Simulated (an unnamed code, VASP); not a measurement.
**Two plane-wave programs on SiC3**

The input POSCAR:

```
SiC3
1.0
    2.8158357301      1.6257235168      3.3279791258
   -2.8158357301      1.6257235168      3.3279791258
    0.0000000000     -3.2514470335      3.3279791258
Si C
2 6
Direct
    0.6230388063      0.6230388063      0.6230388063
    0.3769611937      0.3769611937      0.3769611937
    0.7091980701      0.1459817851      0.1459817851
    0.8540182149      0.2908019299      0.8540182149
    0.1459817851      0.7091980701      0.1459817851
    0.2908019299      0.8540182149      0.8540182149
    0.1459817851      0.1459817851      0.7091980701
    0.8540182149      0.8540182149      0.2908019299
```

INCAR.step1

```
SYSTEM = SiC3
PREC     = Accurate       ! precision mode
ENCUT    = 520            ! plane-wave cutoff, eV
ISMEAR   = 0              ! smearing method
SIGMA    = 0.02           ! smearing width, eV
LREAL    = .False.        ! projectors in reciprocal space
LASPH    = .True.         ! aspherical terms in the spheres
NELM     = 100            ! most SCF steps
NBANDS   = 26             ! bands
GGA      = PE             ! functional
ALGO     = Normal         ! electronic algorithm
EDIFF    = 1E-4           ! SCF threshold, eV
LWAVE    = .True.         ! write WAVECAR
LCHARG   = .False.        ! write CHGCAR
```

Contents of INCAR.step2:

```
SYSTEM = SiC3
PREC     = Accurate       ! precision mode
ENCUT    = 520            ! plane-wave cutoff, eV
EDIFF    = 1E-6           ! SCF threshold, eV
ISMEAR   = 0              ! smearing method
SIGMA    = 0.02           ! smearing width, eV
LREAL    = .False.        ! projectors in reciprocal space
LASPH    = .True.         ! aspherical terms in the spheres
NELM     = 100            ! most SCF steps
ALGO     = Normal         ! electronic algorithm
ISIF     = 2              ! what is computed and relaxed
LWAVE    = .False.        ! write WAVECAR
LCHARG   = .False.        ! write CHGCAR
METAGGA  = R2SCAN         ! meta-GGA
LMIXTAU  = .True.       
NBANDS   = 26             ! bands
ISTART   = 1
```

The input KPOINTS:

```
Automatic mesh
0
Gamma
  6 6 6
  0 0 0
```

Input for the unnamed code:

```yaml
crystal:
  lattice:
    - [2.8158357301, 1.6257235168, 3.3279791258]
    - [-2.8158357301, 1.6257235168, 3.3279791258]
    - [0.0, -3.2514470335, 3.3279791258]
  atoms:
    - { symbol: Si, position: [0.6230388063, 0.6230388063, 0.6230388063] }
    - { symbol: Si, position: [0.3769611937, 0.3769611937, 0.3769611937] }
    - { symbol: C, position: [0.7091980701, 0.1459817851, 0.1459817851] }
    - { symbol: C, position: [0.8540182149, 0.2908019299, 0.8540182149] }
    - { symbol: C, position: [0.1459817851, 0.7091980701, 0.1459817851] }
    - { symbol: C, position: [0.2908019299, 0.8540182149, 0.8540182149] }
    - { symbol: C, position: [0.1459817851, 0.1459817851, 0.7091980701] }
    - { symbol: C, position: [0.8540182149, 0.8540182149, 0.2908019299] }
basis:
  ecutwfc: 500
kpoints:
  mp_grid: { grid: [6, 6, 6] }
  band_path:
    path:
      - [[0.0, 0.0, 0.0], [0.5, 0.5, 0.5], [0.67424405, 0.32575595, 0.5]]
      - [[0.5, -0.32575595, 0.32575595], [0.5, 0.0, 0.0], [0.0, 0.0, 0.0], [0.41287798, -0.41287798, 0.0]]
      - [[0.58712202, 0.0, 0.41287798], [0.5, 0.0, 0.5], [0.0, 0.0, 0.0]]
    npoints: 14
hamiltonian:
  xc: r2scan
scf:
  occupations: { method: gaussian, width: 0.02 }
  n_extra_bands: 20
output:
  forces: true
  stress: true
  eigenvalues: true
  populations: true
  dos: { projected: true, de: 0.02, nscf_kmesh: { grid: [9, 9, 9] } }
  bader: true
  write_density: true
  write_potential: true
  elf: true
  volumetric_format: npy
```

Alike in both runs: task single point; functional r2SCAN; k mesh 6 × 6 × 6; occupations gaussian, width 0.02 eV; no spin polarisation.

|  | VASP | unnamed code |
| --- | --- | --- |
| version | VASP 6.6.1 | unnamed code |
| potentials or method | VASP PAW PBE potentials, release 64 (Si, C) | scalar-relativistic, plane waves, PAW |
| plane-wave cutoff (eV) | 520 | 500 |
| valence electrons in the cell | 32 | 32 |

The unnamed code gave:

```
gap on the k mesh at the Fermi level (eV)                     : 1.00
least direct gap on the mesh (eV)                             : 1.91
pressure (GPa)                                                : -3.1
traceless stress, the component that is largest in VASP (GPa) : 1.32
rms of the force components (eV/Å)                            : 0.021
```

Task: Estimate VASP's values.

Result: gap on the k mesh at the Fermi level (eV): 1.01; least direct gap on the mesh (eV): 1.91; pressure (GPa): -2.9; traceless stress, the component that is largest in VASP (GPa): 1.00; rms of the force components (eV/Å): 0.027.

VASP's potentials were made for PBE, not for r2SCAN. Atom by atom the forces differ by 0.046 eV/Å (rms over components). The functional is the same, so the differences come from potentials, cutoffs and numerics.

Run times:

- unnamed code: 150 s of wall time on 1 thread of an Arm Neoverse V2, started by `dft run input.yaml --threads 1 --pin off --max-ram 2560MiB --backend cpu --events-out ev --progress --plain --runs-dir out`.

Each run was timed once on a shared host, so it is rough. A time includes anything else that the run computed. The unnamed code was a development build.
